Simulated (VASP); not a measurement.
# Cr (Im-3m) in VASP: further runs

Runs on Cr. Level: PBE. Tasks: single point.

All numbers are computed with VASP 6.6.1; they aren't measurements. Logs are shortened: lines on timing, memory, paths and dates and some standing lists are left out, and cuts for length are marked.

### Step 1. The cell of the first run

Symmetry: Im-3m, No. 229, cubic system. Conventional cell: a = 2.760 Å, b = 2.760 Å, c = 2.760 Å, α = 90.00°, β = 90.00°, γ = 90.00°. Cr (site symmetry m-3m) has 14 Cr at 2.39 to 2.76 Å within 3.2 Å.

### Step 2. Single point, PBE (10.51 Å³/atom)

Contents of INCAR:

```
  PREC = Accurate
  ENCUT = 500
  EDIFF = 1E-6
  ISMEAR = 0
  SIGMA = 0.1
  LREAL = False
  LASPH = True
  NELM = 120
  ALGO = Normal
  ISIF = 2
  LWAVE = False
  LCHARG = True
  GGA = PE
  LELF = True
  LVHAR = True
  NBANDS = 12
  GGA_COMPAT = False
```

Contents of KPOINTS:

```
Automatic mesh
0
Gamma
  20 20 20
```

Contents of POSCAR:

```
Cr
1.0
   -1.3798478376      1.3798478376      1.3798478376
    1.3798478376     -1.3798478376      1.3798478376
    1.3798478376      1.3798478376     -1.3798478376
Cr
1
Direct
    0.0000000000      0.0000000000      0.0000000000
```

Potentials or basis: VASP PAW PBE potentials, release 64 (Cr_pv).

Run with:

```bash
$ cat potpaw_PBE.64/Cr_pv/POTCAR > POTCAR
$ mpirun -np 1 vasp_std > vasp.out
```

OUTCAR:

```text
PREC = Accurate
   ENCUT = 500
   EDIFF = 1E-6
   ISMEAR = 0
   LREAL = False
   LASPH = True
   NELM = 120
   ISIF = 2
   GGA = PE

 ion  position               nearest neighbor table
   1  0.000  0.000  0.000-

  LATTYP: Found a body centered cubic cell.
 ALAT       =     2.7596956752

  Lattice vectors:

 A1 = (  -1.3798478376,   1.3798478376,   1.3798478376)
 A2 = (   1.3798478376,  -1.3798478376,   1.3798478376)
 A3 = (   1.3798478376,   1.3798478376,  -1.3798478376)

Analysis of symmetry for initial positions (statically):
=====================================================================
 Subroutine PRICEL returns:
 Original cell was already a primitive cell.

 Routine SETGRP: Setting up the symmetry group for a
 body centered cubic supercell.

 Subroutine GETGRP returns: Found 48 space group operations
 (whereof 48 operations were pure point group operations)
 out of a pool of 48 trial point group operations.

The static configuration has the point symmetry O_h .

Analysis of symmetry for dynamics (positions and initial velocities):
=====================================================================
 Subroutine PRICEL returns:
 Original cell was already a primitive cell.

 Routine SETGRP: Setting up the symmetry group for a
 body centered cubic supercell.

 Subroutine GETGRP returns: Found 48 space group operations
 (whereof 48 operations were pure point group operations)
 out of a pool of 48 trial point group operations.

The dynamic configuration has the point symmetry O_h .

 Subroutine INISYM returns: Found 48 space group operations
 (whereof 48 operations are pure point group operations),
 and found     1 'primitive' translations

----------------------------------------------------------------------------------------

                                     Primitive cell

  volume of cell :      10.5088

  direct lattice vectors                    reciprocal lattice vectors
    -1.379847838  1.379847838  1.379847838     0.000000000  0.362358795  0.362358795
     1.379847838 -1.379847838  1.379847838     0.362358795  0.000000000  0.362358795
     1.379847838  1.379847838 -1.379847838     0.362358795  0.362358795  0.000000000

  length of vectors
     2.389966561  2.389966561  2.389966561     0.512452723  0.512452723  0.512452723

  position of ions in fractional coordinates (direct lattice)
     0.000000000  0.000000000  0.000000000

  ion indices of the primitive-cell ions
   primitive index   ion index
                 1           1

----------------------------------------------------------------------------------------

 KPOINTS: Automatic mesh

Automatic generation of k-mesh.
 Grid dimensions read from file:
 generate k-points for:   20   20   20

 Generating k-lattice:

  Cartesian coordinates                     Fractional coordinates (reciprocal lattice)
     0.000000000  0.018117940  0.018117940     0.050000000  0.000000000  0.000000000
     0.018117940  0.000000000  0.018117940     0.000000000  0.050000000  0.000000000
     0.018117940  0.018117940  0.000000000     0.000000000  0.000000000  0.050000000

  Length of vectors
     0.025622636  0.025622636  0.025622636

  Shift w.r.t. Gamma in fractional coordinates (k-lattice)
     0.000000000  0.000000000  0.000000000

 Subroutine IBZKPT returns following result:
 ===========================================

 Found    256 irreducible k-points:

 Following reciprocal coordinates:
            Coordinates               Weight
  0.000000  0.000000  0.000000      1.000000
  0.050000  0.000000  0.000000     12.000000
  0.100000  0.000000  0.000000     12.000000
  0.150000  0.000000  0.000000     12.000000
  0.200000  0.000000  0.000000     12.000000
  0.250000  0.000000  0.000000     12.000000
[... 16 lines left out ...]
  0.200000  0.100000  0.000000     48.000000
  0.250000  0.100000  0.000000     48.000000
 [... further k-points ...]
   k-points           NKPTS =    256   k-points in BZ     NKDIM =    256   number of bands    NBANDS=     12
   number of dos      NEDOS =    301   number of ions     NIONS =      1
   total plane-waves  NPLWV =   5832
   dimension x,y,z NGX =    18 NGY =   18 NGZ =   18
   dimension x,y,z NGXF=    36 NGYF=   36 NGZF=   36
   ions per type =               1
   NGX,Y,Z   is equivalent  to a cutoff of  12.52, 12.52, 12.52 a.u.
   NGXF,Y,Z  is equivalent  to a cutoff of  25.04, 25.04, 25.04 a.u.
 SYSTEM =  unknown system
   PREC   = accura    normal or accurate (medium, high low for compatibility)
   ISTART =      0    job   : 0-new  1-cont  2-samecut
   ICHARG =      2    charge: 1-file 2-atom 10-const
   ISPIN  =      1    spin polarized calculation?
   LNONCOLLINEAR =      F non collinear calculations
   LSORBIT =      F    spin-orbit coupling
   LASPH  =      T    aspherical Exc in radial PAW
   ENCUT  =  500.0 eV  36.75 Ry    6.06 a.u.   4.36  4.36  4.36*2*pi/ulx,y,z
   NELM   =    120;   NELMIN=  2; NELMDL= -5     # of ELM steps
   EDIFF  = 0.1E-05   stopping-criterion for ELM
   LREAL  =      F    real-space projection
   EDIFFG = 0.1E-04   stopping-criterion for IOM
   NSW    =      0    number of steps for IOM
   IBRION =     -1    ionic relax: 0-MD 1-quasi-New 2-CG
   NFREE  =      0    steps in history (QN), initial steepest desc. (CG)
   ISIF   =      2    stress and relaxation
   ISYM   =      2    0-nonsym 1-usesym 2-fastsym
   POTIM  = 0.5000    time-step for ionic-motion
   TEBEG  =    0.0;   TEEND  =   0.0 temperature during run
   PSTRESS=    0.0 pullay stress
   NELECT =      12.0000    total number of electrons
   NUPDOWN=      -1.0000    fix difference up-down
   EMIN   =  10.00;   EMAX   =-10.00  energy-range for DOS
   EFERMI =   0.00;   METHOD = LEGACY
   ISMEAR =     0;   SIGMA  =   0.10  broadening in eV -4-tet -1-fermi 0-gaus
   EFERMI_NEDOS =   21; number of points for ismear=-14 and -15
   IALGO  =     38    algorithm
   IMIX   =      4    mixing-type and parameters
     AMIX     =   0.40;   BMIX     =  1.00
     AMIX_MAG =   1.60;   BMIX_MAG =  1.00
  volume/ion in A,a.u.               =      10.51        70.92
  Fermi-wavevector in a.u.,A,eV,Ry     =   1.711134  3.233575 39.837586  2.927980
  Thomas-Fermi vector in A             =   2.789304
   LORBIT       =      0    0 simple, 1 ext, 2 COOP (PROOUT), +10 PAW based schemes
   GGA     = PE    functional components
   LHFCALC =     F    Hartree Fock is set to
   AEXX    =    0.0000 exact exchange contribution
   IVDW    =     0    specifies the selected vdW correction
   LEPSILON=     F    determine dielectric tensor
   LRPA    =     F    only Hartree local field effects (RPA)
 non-spin polarized calculation
 Gauss-broadening in eV      SIGMA  =   0.10
  energy-cutoff  :      500.00
  volume of cell :       10.51
 maximum number of plane-waves:       277
 NGX is ok and might be reduce to    18

 number of electron      12.0000002 magnetization

 Free energy of the ion-electron system (eV)
  ---------------------------------------------------
  ext. energy  EPLUGINS =         0.00000000
  ---------------------------------------------------
  free energy    TOTEN  =        -9.43257482 eV

  energy without entropy =       -9.42936735  energy(sigma->0) =       -9.43097108

 E-fermi :  12.4029     XC(G=0): -14.2322

 val. band max:       12.3884948093   @ k =   0.1000   0.0500   0.0500
 cond. band min:      12.4189696556   @ k =   0.1500   0.0500   0.0000
 fundamental gap:      0.0304748463
 Fermi energy:        12.4028655498

 k-point     1 :       0.0000    0.0000    0.0000
  band No.  band energies     occupation
      1     -30.2056      2.00000
      2     -30.2056      2.00000
      3     -30.2056      2.00000
      4       4.2018      2.00000
      5      11.3388      2.00000
      6      11.3388      2.00000
      7      11.3388      2.00000
      8      13.6578      0.00000
      9      13.6578      0.00000
     10      19.5520      0.00000
     11      35.4187      0.00000
     12      35.4187      0.00000

 k-point     2 :       0.0500    0.0000    0.0000
  band No.  band energies     occupation
      1     -30.2375      2.00000
      2     -30.2151      2.00000
      3     -30.2058      2.00000
      4       4.3220      2.00000
      5      11.2893      2.00000
      6      11.3310      2.00000
      7      11.4237      2.00000
      8      13.6000      0.00000
      9      13.6611      0.00000
     10      19.5521      0.00000
     11      35.2084      0.00000
     12      35.4048      0.00000

 k-point     3 :       0.1000    0.0000    0.0000
  band No.  band energies     occupation
      1     -30.3296      2.00000
      2     -30.2427      2.00000
      3     -30.2067      2.00000
      4       4.6731      2.00000
      5      11.1477      2.00000
      6      11.2962      2.00000
      7      11.6741      2.00000
      8      13.4586      0.00000
      9      13.6724      0.00000
     10      19.5519      0.00000
     11      34.5817      0.00000
     12      35.2926      0.00000

 k-point     4 :       0.1500    0.0000    0.0000
  band No.  band energies     occupation
      1     -30.4712      2.00000
      2     -30.2854      2.00000
      3     -30.2080      2.00000
      4       5.2242      2.00000
      5      10.9335      2.00000
      6      11.2106      2.00000
      7      12.0762      2.00000
      8      13.3148      0.00000
      9      13.6951      0.00000
     10      19.5519      0.00000
     11      33.5454      0.00000
     12      34.9192      0.00000

 k-point     5 :       0.2000    0.0000    0.0000
  band No.  band energies     occupation
      1     -30.6469      2.00000
      2     -30.3390      2.00000
      3     -30.2095      2.00000
      4       5.9135      2.00000
      5      10.6733      2.00000
      6      11.0824      2.00000
      7      12.6064      0.00399
      8      13.2497      0.00000
      9      13.7330      0.00000
     10      19.5517      0.00000
     11      32.1331      0.00000
     12      34.2056      0.00000
[... 228 lines left out ...]
      1     -30.5470      2.00000
      2     -30.2852      2.00000
      3     -30.2360      2.00000
      4       5.5423      2.00000
      5      10.9082      2.00000
      6      11.0043      2.00000
      7      12.3773      1.28275
      8      13.1880      0.00000
      9      13.7722      0.00000
     10      19.5517      0.00000
     11      33.2143      0.00000
     12      34.3780      0.00000

 k-point    22 :       0.1500    0.1000    0.0000
  band No.  band energies     occupation
      1     -30.7042      2.00000
      2     -30.3372      2.00000
      3     -30.2454      2.00000
      4       6.2136      2.00000
      5      10.6751      2.00000
      6      10.8249      2.00000
      7      12.9423      0.00000
      8      13.1060      0.00000
      9      13.8559      0.00000
     10      19.5516      0.00000
     11      32.0507      0.00000
     12      33.4367      0.00000

 k-point    23 :       0.2000    0.1000    0.0000
  band No.  band energies     occupation
      1     -30.8732      2.00000
      2     -30.4026      2.00000
      3     -30.2504      2.00000
      4       6.9211      2.00000
      5      10.3991      2.00000
      6      10.7146      2.00000
      7      13.1204      0.00000
      8      13.6075      0.00000
      9      13.9555      0.00000
     10      19.5515      0.00000
     11      30.4922      0.00000
     12      32.4731      0.00000

 k-point    24 :       0.2500    0.1000    0.0000
  band No.  band energies     occupation
      1     -31.0382      2.00000
      2     -30.4703      2.00000
      3     -30.2539      2.00000
      4       7.4905      2.00000
      5      10.1391      2.00000
      6      10.8083      2.00000
      7      13.2332      0.00000
      8      13.9929      0.00000
      9      14.3951      0.00000
     10      19.5511      0.00000
     11      28.6976      0.00000
     12      31.5849      0.00000

 [... further k-points ...]

------------------------ aborting loop because EDIFF is reached ----------------------------------------

  FORCE on cell =-STRESS in cart. coord.  units (eV):
  Direction    XX          YY          ZZ          XY          YZ          ZX
  --------------------------------------------------------------------------------------
  -------------------------------------------------------------------------------------
  Total        1.9049143      1.9049143      1.9049143     -0.0000000      0.0000000      0.0000000
  in kB      290.4239653    290.4239653    290.4239653     -0.0000000      0.0000000      0.0000000
  external PRESSURE =     290.4239653 kB  Pullay stress =       0.0000000 kB

 VOLUME and BASIS-vectors are now :
 -----------------------------------------------------------------------------
  energy-cutoff  :      500.00
  volume of cell :       10.51
      direct lattice vectors                 reciprocal lattice vectors
    -1.379847838  1.379847838  1.379847838     0.000000000  0.362358795  0.362358795
     1.379847838 -1.379847838  1.379847838     0.362358795  0.000000000  0.362358795
     1.379847838  1.379847838 -1.379847838     0.362358795  0.362358795  0.000000000

 POSITION                                       TOTAL-FORCE (eV/Angst)
 -----------------------------------------------------------------------------------
      0.00000      0.00000      0.00000         0.000000      0.000000     -0.000000
 -----------------------------------------------------------------------------------
    total drift:                                0.000000      0.000000      0.000000

  FREE ENERGIE OF THE ION-ELECTRON SYSTEM (eV)
  ---------------------------------------------------
  free  energy   TOTEN  =        -9.4325748213 eV

  energy  without entropy=       -9.4293673480  energy(sigma->0) =       -9.43097108
```

Run time: 26 s. Hardware: 1 thread of Intel Xeon 8481C, shared host; peak memory 0.14 GiB.

Results:

```
Free energy            : -9.4326 eV
Pressure               : 29.0 GPa
Band gap on the k mesh : zero (bands 6 and 7 overlap by 3.83 eV)
```

Levels at points of the mesh, in eV from the Fermi level:
```
           k point  band 2  band 3  band 4  band 5  band 6  band 7  band 8  band 9  band 10  band 11
(0.00, 0.00, 0.00)  -42.61  -42.61   -8.20   -1.06   -1.06   -1.06    1.25    1.25     7.15    23.02
(0.50, 0.00, 0.00)  -42.99  -42.62   -4.95   -2.83    1.28    1.37    1.66    3.22     7.14    11.10
(0.50, 0.50, 0.50)  -43.44  -43.44   -4.96   -4.96    2.77    2.77    2.77    7.15    11.50    11.50
```

Caveat: the cell stands under pressure; the run has no spin polarisation. Spin polarisation is off, so any magnetic state and its effect on volume and gap are missing.

### Step 3. Single point, PBE (11.89 Å³/atom)

This run uses another cell than the first one, of 11.89 Å³/atom.

Contents of INCAR:

```
SYSTEM = Cr
ALGO = Normal
EDIFF = 1E-6
ENCUT = 500
GGA = PE
GGA_COMPAT = .False.
ISIF = 2
ISMEAR = 0
LASPH = .True.
LCHARG = .False.
LREAL = .False.
LWAVE = .False.
NBANDS = 12
NELM = 120
PREC = Accurate
SIGMA = 0.1
```

Contents of KPOINTS:

```
k-points
0
Gamma
  20 20 20
  0 0 0
```

Contents of POSCAR:

```
Cr
1.0
   -1.4380140902      1.4380140902      1.4380140902
    1.4380140902     -1.4380140902      1.4380140902
    1.4380140902      1.4380140902     -1.4380140902
Cr
1
Direct
    0.0000000000      0.0000000000      0.0000000000
```

Potentials or basis: VASP PAW PBE potentials, release 64 (Cr_pv).

Run with:

```bash
$ cat potpaw_PBE.64/Cr_pv/POTCAR > POTCAR
$ mpirun -np 1 vasp_std > vasp.out
```

Run time: 36 s. Hardware: 1 thread of Intel Xeon 8481C, shared host; peak memory 0.14 GiB.

The run converged. Its results:

```yaml
Free_energy: -9.5097 eV
Pressure: -7.8 GPa
Band_gap_on_the_k_mesh: zero (bands 6 and 7 overlap by 3.22 eV)
```

Levels at points of the mesh, in eV from the Fermi level:
```
           k point  band 2  band 3  band 4  band 5  band 6  band 7  band 8  band 9  band 10  band 11
(0.00, 0.00, 0.00)  -42.78  -42.78   -7.77   -0.89   -0.89   -0.89    1.09    1.09     7.08    22.06
(0.50, 0.00, 0.00)  -43.05  -42.79   -4.30   -2.37    1.03    1.08    1.41    2.70     7.07     9.56
(0.50, 0.50, 0.50)  -43.36  -43.36   -4.15   -4.15    2.33    2.33    2.33    7.07    10.33    10.33
```

Caveat: the cell stands under tension; the run has no spin polarisation. Spin polarisation is off, so any magnetic state and its effect on volume and gap are missing.

The gap in the log of VASP goes by the Fermi energy; the results here count the filled bands.